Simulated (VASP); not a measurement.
Set up this calculation in VASP 6.6.1, as the native input.

```
Task                   : single point
Functional             : PBE
Potentials or basis    : VASP PAW PBE potentials, release 64 (Sm_3, Nb_sv, S), 4f in core
Cutoff                 : 500 eV
k mesh                 : 4 × 4 × 4
Occupations            : gaussian, width 0.1 eV
Spin                   : no spin polarisation
Dipole correction      : no
Mended                 : yes
Further INCAR settings : ALGO = Normal; EDIFF = 1e-06; NBANDS = 29
```

The structure of SmNbS3 lies in POSCAR:

```
SmNbS3
1.0
    4.9484067900      0.0000000000      0.0000000000
    0.0000000000      4.9484067900      0.0000000000
    0.0000000000      0.0000000000      4.9484067900
Sm Nb S
1 1 3
Direct
    0.5000000000      0.5000000000      0.5000000000
    0.0000000000      0.0000000000      0.0000000000
    0.0000000000      0.5000000000      0.5000000000
    0.5000000000      0.0000000000      0.5000000000
    0.5000000000      0.5000000000      0.0000000000
```

The cell was built from a structure type or drawn by symmetry, and may not be a known phase.

One way to write it, as run:

INCAR

```
  PREC = Accurate
  ENCUT = 500
  EDIFF = 1E-6
  ISMEAR = 0
  SIGMA = 0.1
  LREAL = False
  LASPH = True
  NELM = 200
  ALGO = Normal
  ISIF = 2
  LWAVE = False
  LCHARG = False
  GGA = PE
  NBANDS = 29
  GGA_COMPAT = False
  LMAXMIX = 6
```

KPOINTS

```
regular mesh
0
Gamma
  4 4 4
```

Potentials or basis: VASP PAW PBE potentials, release 64 (Sm_3, Nb_sv, S), 4f in core.

Launch:

```bash
$ cat potpaw_PBE.64/Sm_3/POTCAR potpaw_PBE.64/Nb_sv/POTCAR potpaw_PBE.64/S/POTCAR > POTCAR
$ mpirun -np 1 vasp_std > vasp.out
```

Results of the run:

```json
{"Pressure": "10.7 GPa", "Band gap on the k mesh": "zero (bands 21 and 22 overlap by 0.45 eV)"}
```

Caveat: the cell stands under pressure; spin-orbit coupling is left out, which moves the levels of the heavy elements; the 4f electrons are frozen in the core, so they carry no moment and show no levels; the run has no spin polarisation.

It took 28 s on 1 thread of Intel(R) Xeon(R) Platinum 8488C (Sapphire Rapids) (shared host), peak memory 0.22 GiB.
